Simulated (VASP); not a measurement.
Here is a VASP 6.6.1 calculation.

File INCAR:

```
ALGO = Normal
DIPOL = 0.5 0.5 0.502
EDIFF = 1E-6
ENCUT = 400
GGA = PE
GGA_COMPAT = False
IDIPOL = 3
ISIF = 2
ISMEAR = 0
ISPIN = 2
IVDW = 12
LASPH = True
LCHARG = False
LDIPOL = True
LMAXMIX = 4
LORBIT = 11
LREAL = False
LWAVE = False
MAGMOM = 0 1 0
NBANDS = 24
NELM = 200
NELMDL = -8
PREC = Accurate
SIGMA = 0.05
```

The input KPOINTS:

```
k-points
0
Gamma
  12 12 1
```

File POSCAR:

```
NbSeS
1.0
    3.4361570100      0.0000000000      0.0000000000
   -1.7180785100      2.9757992600      0.0000000000
    0.0000000000      0.0000000000     20.2287843407
Se Nb S
1 1 1
Direct
    0.6666666700      0.3333333400      0.4201933174
    0.0000000000      0.0000000000      0.5052186070
    0.6666666700      0.3333333400      0.5798066826
```

Potentials or basis: VASP PAW PBE potentials, release 64 (Se, Nb_sv, S).

The run is started by

```sh
$ cat potpaw_PBE.64/Se/POTCAR potpaw_PBE.64/Nb_sv/POTCAR potpaw_PBE.64/S/POTCAR > POTCAR
$ mpirun -np 1 vasp_std > vasp.out
```

(1) Predict the largest force.

(2) Predict the net moment.

Answers

(1) 0.255 eV/Å.

(2) 0.52 μB per cell.

Time and hardware: the PBE+D3(BJ) single point behind this (3 atoms in its input) took 10 min of wall time on one MPI rank of Intel Xeon 6975P-C. The host was shared, so the time is rough.
